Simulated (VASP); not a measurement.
Fe, 3 atoms in the cell. It takes space group P6/mmm (No. 191, hexagonal). Conventional cell: a = 4.358 Å, b = 4.358 Å, c = 2.473 Å, α = 90.00°, β = 90.00°, γ = 120.00°. Fe (site symmetry 6/mmm) has 14 Fe at 2.47 to 2.80 Å within 3.3 Å. Fe (site symmetry -6m2) has 11 Fe at 2.47 to 2.80 Å within 3.3 Å. This isn't the form of Fe at room conditions, which is bcc.

```yaml
Program: VASP 6.6.1
Task: single point
Functional: BLYP
Potentials_or_basis: VASP PAW PBE potentials, release 64 (Fe)
Cutoff: 520 eV
k_mesh: 10 × 10 × 15
Occupations: fermi-dirac, width 0.05 eV
Spin: collinear spin, ferromagnetic start
Starting_moments: "[2.612, 2.481, 2.481] μB"
Dipole_correction: no
Further_INCAR_settings: ALGO = Normal; EDIFF = 1e-07; NBANDS = 23
```

Potentials or basis: VASP PAW PBE potentials, release 64 (Fe).

Run with:

```sh
$ cat potpaw_PBE.64/Fe/POTCAR > POTCAR
$ mpirun -np 1 vasp_std > vasp.out
```

Hardware: 1 thread of Intel Xeon 8259CL, on a shared host.

Q: Estimate the wall time of this run.

A: Run time: 5.7 min on 1 thread of Intel Xeon 8259CL, with other jobs on the host, peak memory 0.27 GiB. Counts: scf iterations 20, k points 112.
